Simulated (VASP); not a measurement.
# AgPt4: single point with PBE

The system is AgPt4, a slab with vacuum.

```xyz
5
Lattice="2.7747 0.0000 0.0000 1.3873 2.4029 0.0000 0.0000 0.0000 26.0621" Properties=species:S:1:pos:R:3 pbc="T T T"
Pt    0.0000    0.0000    8.3342
Pt    1.3873    0.8010   10.6826
Pt    2.7747    1.6020   13.0041
Pt    0.0000    0.0000   15.3561
Ag    1.3873    0.8010   17.7781
```

```yaml
Program: VASP 6.6.1
Task: single point
Functional: PBE
Potentials_or_basis: VASP PAW PBE potentials, release 64 (Pt, Ag)
Cutoff: 400 eV
k_mesh: 10 × 10 × 1
Occupations: gaussian, width 0.1 eV
Spin: no spin polarisation
Dipole_correction: yes
Further_INCAR_settings: ALGO = Normal; EDIFF = 1e-06; NBANDS = 34; NELMDL = -8
```

```yaml
Largest_force: 0.021 eV/Å
Band_gap_on_the_k_mesh: zero (an odd number of electrons rules out a gap without spin polarisation)
```

Forces on the atoms (eV/Å):
```
Pt   0.000  0.000  0.021
Pt   0.000  0.000 -0.003
Pt   0.000  0.000 -0.002
Pt   0.000  0.000 -0.009
Ag   0.000  0.000 -0.008
```

Levels at points of the mesh, in eV from the Fermi level:
| k point | band 22 | band 23 | band 24 | band 25 | band 26 | band 27 | band 28 | band 29 |
| --- | --- | --- | --- | --- | --- | --- | --- | --- |
| (0.00, 0.00, 0.00) | -1.47 | -1.47 | -1.14 | -1.14 | -0.55 | -0.55 | -0.49 | -0.08 |
| (0.50, 0.00, 0.00) | 0.22 | 0.34 | 0.44 | 0.60 | 0.61 | 2.08 | 2.21 | 2.91 |

Run time: 3.4 min on 1 thread of Intel(R) Xeon(R) Processor (Emerald Rapids), with other jobs on the host, peak memory 0.25 GiB.

Caveat: spin-orbit coupling is left out, which moves the levels of the heavy elements.
